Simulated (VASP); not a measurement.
Runs of VASP 6.6.1 on BiO. The structure is trigonal, space group R3m (No. 160). The conventional cell has a = 4.000 Å, b = 4.000 Å, c = 9.367 Å, α = 90.00°, β = 90.00°, γ = 120.00°. Within 3.2 Å of Bi (site symmetry 3m) lie 4 O at 2.41 to 2.44 Å. Within 3.2 Å of O (site symmetry 3m) lie 4 Bi at 2.41 to 2.44 Å. 

```csv
task,level,potentials or basis,spin,fixed moment (μB),cell,k mesh,cutoff (eV),smearing,gap on the mesh (eV),pressure (GPa),largest force (eV/Å)
single point,PBE,"VASP PAW PBE potentials, release 64 (Bi_d, O)","collinear, ferromagnetic start",6.0,as given,6 × 6 × 6,600,gaussian 0.1 eV,-,(a),0.40
single point,PBE,"VASP PAW PBE potentials, release 64 (Bi_d, O)",off,-,as given,6 × 6 × 6,600,tetrahedron,none,0.4,0.02
single point,LDA,"VASP PAW LDA potentials, release 64 (Bi_d, O)",off,-,as given,6 × 6 × 6,600,gaussian 0.1 eV,none,-4.9,0.08
single point,PBE,"VASP PAW PBE potentials, release 64 (Bi_d, O)",off,-,as given,5 × 3 × 7,600,gaussian 0.272114 eV,none,0.3,0.05
single point,PBE,"VASP PAW PBE potentials, release 64 (Bi_d, O)",off,-,as given,6 × 6 × 6,600,methfessel-paxton 0.42 eV,none,0.4,0.02
relaxation of the atoms,PBE,"VASP PAW PBE potentials, release 64 (Bi_d, O)",off,-,atoms relaxed,1 × 6 × 5,520,gaussian 0.1 eV,none,24.8,0.02
```

**Question.** Estimate the missing entries.

**Answer.** (a) 51.1.

Caveats: some runs use coarse meshes; spin-orbit coupling is left out, which moves the levels of the heavy elements; an odd number of electrons without spin polarisation forces a metal (at least some runs); a magnetic or distorted state may lie lower (at least some runs); the moment is held away from its start (at least some runs); the cell stands under pressure (at least some runs); the total moment is fixed, so each spin has its own Fermi level (at least some runs); the cell stands under tension (at least some runs).

A k mesh can miss the band edges, and the runs leave out spin-orbit coupling on Bi.

A gap of «none» marks levels without a gap at the run's occupations.

Wall-clock times with 2 atoms in the input: LDA single point, 15 s; PBE single point (4 runs), 17 to 43 s each; PBE relaxation, 1.7 min. They ran on one MPI rank of Intel Xeon Platinum 8375C (Ice Lake). Launch command: `mpirun -np 1 vasp_std > vasp.out`. Each time covers all that its run computed. The hosts were shared with other jobs, which can slow a run.
